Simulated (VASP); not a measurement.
A run of VASP 6.6.1:

File INCAR:

```
SYSTEM = Ba7Ti8O24
PREC = Accurate
ENCUT = 520
EDIFF = 1E-6
ISMEAR = 0
SIGMA = 0.05
LREAL = Auto
LASPH = .TRUE.
NELM = 120
ALGO = Normal
ISIF = 2
LWAVE = .FALSE.
LCHARG = .FALSE.
GGA = PE
IVDW = 12
NBANDS = 180
GGA_COMPAT = .FALSE.
```

The input KPOINTS:

```
regular mesh
0
G
  2 2 2
  0 0 0
```

POSCAR

```
Ba7Ti8O24
1.0
    8.0708400000      0.0000000000      0.0000000000
    0.0000000000      8.0708400000      0.0000000000
    0.0000000000      0.0000000000      8.0708400000
Ba Ti O
7 8 24
Direct
    0.0000000000      0.0000000000      0.0000000000
    0.5000000000      0.0000000000      0.5000000000
    0.0000000000      0.5000000000      0.0000000000
    0.0000000000      0.5000000000      0.5000000000
    0.5000000000      0.0000000000      0.0000000000
    0.5000000000      0.5000000000      0.0000000000
    0.5000000000      0.5000000000      0.5000000000
    0.2446376090      0.2446376090      0.2553623910
    0.2446376090      0.2446376090      0.7446376090
    0.2446376090      0.7553623910      0.2553623910
    0.2446376090      0.7553623910      0.7446376090
    0.7553623910      0.2446376090      0.2553623910
    0.7553623910      0.2446376090      0.7446376090
    0.7553623910      0.7553623910      0.2553623910
    0.7553623910      0.7553623910      0.7446376090
    0.2492352717      0.2492352717      0.0000000000
    0.0000000000      0.2530855524      0.2469144476
    0.2530855524      0.0000000000      0.2469144476
    0.2530855524      0.2530855524      0.5000000000
    0.0000000000      0.2530855524      0.7530855524
    0.2530855524      0.0000000000      0.7530855524
    0.2492352717      0.7507647283      0.0000000000
    0.0000000000      0.7469144476      0.2469144476
    0.2492352717      0.5000000000      0.2507647283
    0.2530855524      0.7469144476      0.5000000000
    0.0000000000      0.7469144476      0.7530855524
    0.2492352717      0.5000000000      0.7492352717
    0.7507647283      0.2492352717      0.0000000000
    0.5000000000      0.2492352717      0.2507647283
    0.7469144476      0.0000000000      0.2469144476
    0.7469144476      0.2530855524      0.5000000000
    0.5000000000      0.2492352717      0.7492352717
    0.7469144476      0.0000000000      0.7530855524
    0.7507647283      0.7507647283      0.0000000000
    0.5000000000      0.7507647283      0.2507647283
    0.7507647283      0.5000000000      0.2507647283
    0.7469144476      0.7469144476      0.5000000000
    0.5000000000      0.7507647283      0.7492352717
    0.7507647283      0.5000000000      0.7492352717
```

Potentials or basis: VASP PAW PBE potentials, release 64 (Ba_sv, Ti_sv, O).

Launch:

```bash
$ cat potpaw_PBE.64/Ba_sv/POTCAR potpaw_PBE.64/Ti_sv/POTCAR potpaw_PBE.64/O/POTCAR > POTCAR
$ mpirun -np 1 vasp_std > vasp.out
```

Hardware: 1 thread of Intel(R) Xeon(R) Platinum 8259CL CPU @ 2.50GHz (Skylake/Cascade Lake), with other jobs on the host.

Task: Estimate the wall time of this run.

Result: Wall time 11 min on 1 thread of Intel(R) Xeon(R) Platinum 8259CL CPU @ 2.50GHz (Skylake/Cascade Lake), on a shared host, peak memory 0.63 GiB. Counts: scf iterations 19, k points 4.
